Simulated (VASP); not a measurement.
# Na4N (P1) in VASP: single point with PBE

Aim: the single point of Na4N with PBE.

All numbers are computed with VASP 6.6.1; they aren't measurements. Logs are shortened: lines on timing, memory, paths and dates and some standing lists are left out, and cuts for length are marked.

**1. The cell of the first run**

The typed cell holds 10 atoms: a = 4.925 Å, b = 5.427 Å, c = 9.792 Å, α = 85.56°, β = 84.60°, γ = 71.43°.

**2. Single point, PBE**

Contents of INCAR:

```
SYSTEM = Na4N
  PREC = Accurate
  ENCUT = 520
  EDIFF = 1E-6
  ISMEAR = 0
  SIGMA = 0.1
  LREAL = .False.
  LASPH = .True.
  NELM = 100
  ALGO = Normal
  ISIF = 2
  LWAVE = .False.
  LCHARG = .False.
  GGA = PE
  NBANDS = 44
```

Contents of KPOINTS:

```
Automatic mesh
0
Gamma
  4 4 2
  0 0 0
```

Contents of POSCAR:

```
Na4N
1.0
    4.9232725222     -0.0750756134      0.1208906212
    1.8038947411      5.1167340403      0.1183010635
    0.6870570515      0.3354321497      9.7617804099
Na N
8 2
Direct
    0.5895772405      0.3002581363      0.6570028492
    0.2609535819      0.6437811898      0.2170993131
    0.9471881698      0.4198514944      0.9501570687
    0.4381512006      0.9394897400      0.4448866224
    0.5824853913      0.0275051643      0.0649670622
    0.0138675820      0.5515728943      0.5238310027
    0.2190856189      0.8697420373      0.8527347323
    0.8713556435      0.2466707980      0.2801924261
    0.4962119711      0.4770112328      0.4324069733
    0.0811236004      0.0241173127      0.0767219500
```

Potentials or basis: VASP PAW PBE potentials, release 64 (Na_pv, N).

Started as:

```
cat potpaw_PBE.64/Na_pv/POTCAR potpaw_PBE.64/N/POTCAR > POTCAR
mpirun -np 1 vasp_std > vasp.out
```

OUTCAR:

```text
SYSTEM = Na4N
   PREC = Accurate
   ENCUT = 520
   EDIFF = 1E-6
   ISMEAR = 0
   LREAL = .False.
   LASPH = .True.
   NELM = 100
   ISIF = 2
   GGA = PE

 ion  position               nearest neighbor table
   1  0.590  0.300  0.657-
   2  0.261  0.644  0.217-
   3  0.947  0.420  0.950-
   4  0.438  0.939  0.445-
   5  0.582  0.028  0.065-
   6  0.014  0.552  0.524-
   7  0.219  0.870  0.853-
   8  0.871  0.247  0.280-
   9  0.496  0.477  0.432-
  10  0.081  0.024  0.077-

  Warning from LATTYP: Got some problem with cell dimensions!
  Tried to take original basis but could not verify dimensions!
  LATTYP: Found a triclinic cell.
 ALAT       =     4.9253287421
 B/A-ratio  =     1.2297348393
 C/A-ratio  =     1.9880248635
 COS(alpha) =     0.0071993442
 COS(beta)  =     0.0940857408
 COS(gamma) =     0.5278779327

  Lattice vectors:

 A1 = (  -4.9232725222,   0.0750756134,  -0.1208906212)
 A2 = (  -3.1193777811,   5.1918096537,  -0.0025895577)
 A3 = (  -0.6870570515,  -0.3354321497,  -9.7617804099)

Analysis of symmetry for initial positions (statically):
=====================================================================
 Subroutine PRICEL returns:
 Original cell was already a primitive cell.

 Routine SETGRP: Setting up the symmetry group for a
 triclinic supercell.

 Subroutine GETGRP returns: Found  1 space group operations
 (whereof  1 operations were pure point group operations)
 out of a pool of  2 trial point group operations.

The static configuration has the point symmetry C_1 .

Analysis of symmetry for dynamics (positions and initial velocities):
=====================================================================
 Subroutine PRICEL returns:
 Original cell was already a primitive cell.

 Routine SETGRP: Setting up the symmetry group for a
 triclinic supercell.

 Subroutine GETGRP returns: Found  1 space group operations
 (whereof  1 operations were pure point group operations)
 out of a pool of  2 trial point group operations.

The dynamic configuration has the point symmetry C_1 .

 Subroutine INISYM returns: Found  1 space group operations
 (whereof  1 operations are pure point group operations),
 and found     1 'primitive' translations

----------------------------------------------------------------------------------------

                                     Primitive cell

  volume of cell :     246.6785

  direct lattice vectors                    reciprocal lattice vectors
     4.923272522 -0.075075613  0.120890621     0.202323099 -0.071055836 -0.011798370
     1.803894741  5.116734040  0.118301063     0.003135346  0.194491423 -0.006903744
     0.687057051  0.335432150  9.761780410    -0.002543581 -0.001477042  0.102670106

  length of vectors
     4.925328742  5.426693157  9.791676000     0.214762123  0.194639168  0.102712230

  position of ions in fractional coordinates (direct lattice)
     0.589577240  0.300258136  0.657002849
     0.260953582  0.643781190  0.217099313
     0.947188170  0.419851494  0.950157069
     0.438151201  0.939489740  0.444886622
     0.582485391  0.027505164  0.064967062
     0.013867582  0.551572894  0.523831003
     0.219085619  0.869742037  0.852734732
     0.871355644  0.246670798  0.280192426
     0.496211971  0.477011233  0.432406973
     0.081123600  0.024117313  0.076721950

  ion indices of the primitive-cell ions
   primitive index   ion index
                 1           1
                 2           2
                 3           3
                 4           4
                 5           5
                 6           6
                 7           7
                 8           8
                 9           9
                10          10

----------------------------------------------------------------------------------------

 KPOINTS: Automatic mesh

Automatic generation of k-mesh.
 Grid dimensions read from file:
 generate k-points for:    4    4    2

 Generating k-lattice:

  Cartesian coordinates                     Fractional coordinates (reciprocal lattice)
     0.050580775 -0.017763959 -0.002949593     0.250000000 -0.000000000 -0.000000000
     0.000783836  0.048622856 -0.001725936    -0.000000000  0.250000000  0.000000000
    -0.001271791 -0.000738521  0.051335053     0.000000000  0.000000000  0.500000000

  Length of vectors
     0.053690531  0.048659792  0.051356115

  Shift w.r.t. Gamma in fractional coordinates (k-lattice)
     0.000000000  0.000000000  0.000000000

 Subroutine IBZKPT returns following result:
 ===========================================

 Found     20 irreducible k-points:

 Following reciprocal coordinates:
            Coordinates               Weight
  0.000000  0.000000  0.000000      1.000000
  0.250000  0.000000  0.000000      2.000000
  0.500000  0.000000  0.000000      1.000000
 -0.000000  0.250000  0.000000      2.000000
  0.250000  0.250000  0.000000      2.000000
  0.500000  0.250000  0.000000      2.000000
[... 12 lines left out ...]
  0.250000  0.500000  0.500000      2.000000
  0.500000  0.500000  0.500000      1.000000
   k-points           NKPTS =     20   k-points in BZ     NKDIM =     20   number of bands    NBANDS=     44
   number of dos      NEDOS =    301   number of ions     NIONS =     10
   total plane-waves  NPLWV = 128000
   dimension x,y,z NGX =    40 NGY =   40 NGZ =   80
   dimension x,y,z NGXF=    80 NGYF=   80 NGZF=  160
   ions per type =               8   2
   NGX,Y,Z   is equivalent  to a cutoff of  13.50, 12.25, 13.58 a.u.
   NGXF,Y,Z  is equivalent  to a cutoff of  27.00, 24.51, 27.17 a.u.
 SYSTEM =  Na4N
   PREC   = accura    normal or accurate (medium, high low for compatibility)
   ISTART =      0    job   : 0-new  1-cont  2-samecut
   ICHARG =      2    charge: 1-file 2-atom 10-const
   ISPIN  =      1    spin polarized calculation?
   LNONCOLLINEAR =      F non collinear calculations
   LSORBIT =      F    spin-orbit coupling
   LASPH  =      T    aspherical Exc in radial PAW
   ENCUT  =  520.0 eV  38.22 Ry    6.18 a.u.   9.16 10.09 18.21*2*pi/ulx,y,z
   NELM   =    100;   NELMIN=  2; NELMDL= -5     # of ELM steps
   EDIFF  = 0.1E-05   stopping-criterion for ELM
   LREAL  =      F    real-space projection
   EDIFFG = 0.1E-04   stopping-criterion for IOM
   NSW    =      0    number of steps for IOM
   IBRION =     -1    ionic relax: 0-MD 1-quasi-New 2-CG
   NFREE  =      0    steps in history (QN), initial steepest desc. (CG)
   ISIF   =      2    stress and relaxation
   ISYM   =      2    0-nonsym 1-usesym 2-fastsym
   POTIM  = 0.5000    time-step for ionic-motion
   TEBEG  =    0.0;   TEEND  =   0.0 temperature during run
   PSTRESS=    0.0 pullay stress
   NELECT =      66.0000    total number of electrons
   NUPDOWN=      -1.0000    fix difference up-down
   EMIN   =  10.00;   EMAX   =-10.00  energy-range for DOS
   EFERMI =   0.00;   METHOD = LEGACY
   ISMEAR =     0;   SIGMA  =   0.10  broadening in eV -4-tet -1-fermi 0-gaus
   EFERMI_NEDOS =   21; number of points for ismear=-14 and -15
   IALGO  =     38    algorithm
   IMIX   =      4    mixing-type and parameters
     AMIX     =   0.40;   BMIX     =  1.00
     AMIX_MAG =   1.60;   BMIX_MAG =  1.00
  volume/ion in A,a.u.               =      24.67       166.47
  Fermi-wavevector in a.u.,A,eV,Ry     =   1.054903  1.993477 15.140831  1.112820
  Thomas-Fermi vector in A             =   2.190081
   LORBIT       =      0    0 simple, 1 ext, 2 COOP (PROOUT), +10 PAW based schemes
   GGA     = PE    functional components
   LHFCALC =     F    Hartree Fock is set to
   AEXX    =    0.0000 exact exchange contribution
   IVDW    =     0    specifies the selected vdW correction
   LEPSILON=     F    determine dielectric tensor
   LRPA    =     F    only Hartree local field effects (RPA)
 non-spin polarized calculation
 Gauss-broadening in eV      SIGMA  =   0.10
  energy-cutoff  :      520.00
  volume of cell :      246.68
 maximum number of plane-waves:      6664
 NGX is ok and might be reduce to    40
   NGX = 19   NGY = 21   NGZ = 37

 number of electron      66.0000002 magnetization

 Free energy of the ion-electron system (eV)
  ---------------------------------------------------
  ext. energy  EPLUGINS =         0.00000000
  ---------------------------------------------------
  free energy    TOTEN  =       -24.72345618 eV

  energy without entropy =      -24.70329678  energy(sigma->0) =      -24.71337648

 E-fermi :   0.8232     XC(G=0):  -7.2737

 val. band max:        0.8043818545   @ k =  -0.0000   0.5000   0.0000
 cond. band min:       0.8304102407   @ k =   0.5000   0.5000   0.0000
 fundamental gap:      0.0260283862
 Fermi energy:         0.8232218716

 k-point     1 :       0.0000    0.0000    0.0000
  band No.  band energies     occupation
      1     -23.7544      2.00000
      2     -23.7155      2.00000
      3     -23.6205      2.00000
      4     -23.6090      2.00000
      5     -23.5791      2.00000
      6     -23.5579      2.00000
[... 36 lines left out ...]
     43       5.4153      0.00000
     44       5.6474      0.00000

 k-point     2 :       0.2500    0.0000    0.0000
  band No.  band energies     occupation
      1     -23.7546      2.00000
      2     -23.7155      2.00000
      3     -23.6205      2.00000
      4     -23.6099      2.00000
      5     -23.5812      2.00000
      6     -23.5585      2.00000
[... 36 lines left out ...]
     43       5.5819      0.00000
     44       6.1587      0.00000

 k-point     3 :       0.5000    0.0000    0.0000
  band No.  band energies     occupation
      1     -23.7548      2.00000
      2     -23.7154      2.00000
      3     -23.6205      2.00000
      4     -23.6107      2.00000
      5     -23.5812      2.00000
      6     -23.5625      2.00000
[... 788 lines left out ...]
     43       5.4389      0.00000
     44       6.2308      0.00000

 k-point    20 :       0.5000    0.5000    0.5000
  band No.  band energies     occupation
      1     -23.7564      2.00000
      2     -23.7162      2.00000
      3     -23.6240      2.00000
      4     -23.6062      2.00000
      5     -23.5809      2.00000
      6     -23.5650      2.00000
[... 36 lines left out ...]
     43       5.7650      0.00000
     44       5.9573      0.00000

------------------------ aborting loop because EDIFF is reached ----------------------------------------

  FORCE on cell =-STRESS in cart. coord.  units (eV):
  Direction    XX          YY          ZZ          XY          YZ          ZX
  --------------------------------------------------------------------------------------
  -------------------------------------------------------------------------------------
  Total       -0.1188429      0.1474485      0.6319305     -0.0025500      0.0516982     -0.1457029
  in kB       -0.7718851      0.9576782      4.1043905     -0.0165621      0.3357802     -0.9463407
  external PRESSURE =       1.4300612 kB  Pullay stress =       0.0000000 kB

 VOLUME and BASIS-vectors are now :
 -----------------------------------------------------------------------------
  energy-cutoff  :      520.00
  volume of cell :      246.68
      direct lattice vectors                 reciprocal lattice vectors
     4.923272522 -0.075075613  0.120890621     0.202323099 -0.071055836 -0.011798370
     1.803894741  5.116734040  0.118301063     0.003135346  0.194491423 -0.006903744
     0.687057051  0.335432150  9.761780410    -0.002543581 -0.001477042  0.102670106

 POSITION                                       TOTAL-FORCE (eV/Angst)
 -----------------------------------------------------------------------------------
      3.89568      1.71246      6.52031        -0.019650     -0.019950      0.022677
      2.59522      3.34729      2.22698         0.001007     -0.020599     -0.010519
      6.07345      2.39587      9.43940        -0.005703      0.023016     -0.000502
      4.15754      4.92345      4.50700        -0.002009     -0.004444      0.010841
      2.96199      0.11880      0.70787         0.010917      0.008891      0.005914
      1.42316      2.99692      5.18045        -0.004203      0.028610     -0.013274
      3.23342      4.71983      8.45359         0.005397     -0.002185     -0.024152
      4.92740      1.29072      2.86970        -0.004351      0.008508     -0.014417
      3.60055      2.54853      4.33748         0.033779     -0.006709     -0.007331
      0.49561      0.14305      0.76160        -0.015185     -0.015137      0.030764
 -----------------------------------------------------------------------------------
    total drift:                                0.000608      0.000297      0.000353

  FREE ENERGIE OF THE ION-ELECTRON SYSTEM (eV)
  ---------------------------------------------------
  free  energy   TOTEN  =       -24.7234561830 eV

  energy  without entropy=      -24.7032967817  energy(sigma->0) =      -24.71337648
```

It took 5 min on 1 thread of Intel Xeon Platinum 8488C (Sapphire Rapids), shared host; peak memory 0.4 GiB.

What came out:

```yaml
Free_energy: -24.7235 eV
Pressure: 0.1 GPa
Largest_force: 0.037 eV/Å
Band_gap_on_the_k_mesh: zero (bands 33 and 34 overlap by 0.45 eV)
```

Forces on the atoms (eV/Å):
```
Na  -0.020 -0.020  0.023
Na   0.001 -0.021 -0.011
Na  -0.006  0.023 -0.001
Na  -0.002 -0.004  0.011
Na   0.011  0.009  0.006
Na  -0.004  0.029 -0.013
Na   0.005 -0.002 -0.024
Na  -0.004  0.009 -0.014
N    0.034 -0.007 -0.007
N   -0.015 -0.015  0.031
```

Levels at points of the mesh, in eV from the Fermi level:
| k point | band 30 | band 31 | band 32 | band 33 | band 34 | band 35 | band 36 | band 37 |
| --- | --- | --- | --- | --- | --- | --- | --- | --- |
| (0.00, 0.00, 0.00) | -1.04 | -0.82 | -0.76 | -0.69 | 0.19 | 0.60 | 3.02 | 3.10 |
| (0.50, 0.00, 0.00) | -1.14 | -0.95 | -0.88 | 0.06 | 0.12 | 1.07 | 1.50 | 2.01 |
| (0.00, 0.50, 0.00) | -1.31 | -0.82 | -0.76 | -0.02 | 0.06 | 1.21 | 1.46 | 1.87 |
| (0.50, 0.50, 0.00) | -1.26 | -1.01 | -0.98 | 0.01 | 0.19 | 0.76 | 1.70 | 1.95 |
| (0.00, 0.00, 0.50) | -0.97 | -0.82 | -0.76 | -0.70 | -0.30 | 1.13 | 2.16 | 3.14 |
| (0.50, 0.00, 0.50) | -1.04 | -0.90 | -0.85 | -0.20 | -0.09 | 1.18 | 1.39 | 2.36 |
| (0.00, 0.50, 0.50) | -1.01 | -0.80 | -0.77 | -0.37 | -0.31 | 1.19 | 1.27 | 2.54 |
| (0.50, 0.50, 0.50) | -1.18 | -1.11 | -1.05 | 0.14 | 0.38 | 0.86 | 1.51 | 1.98 |
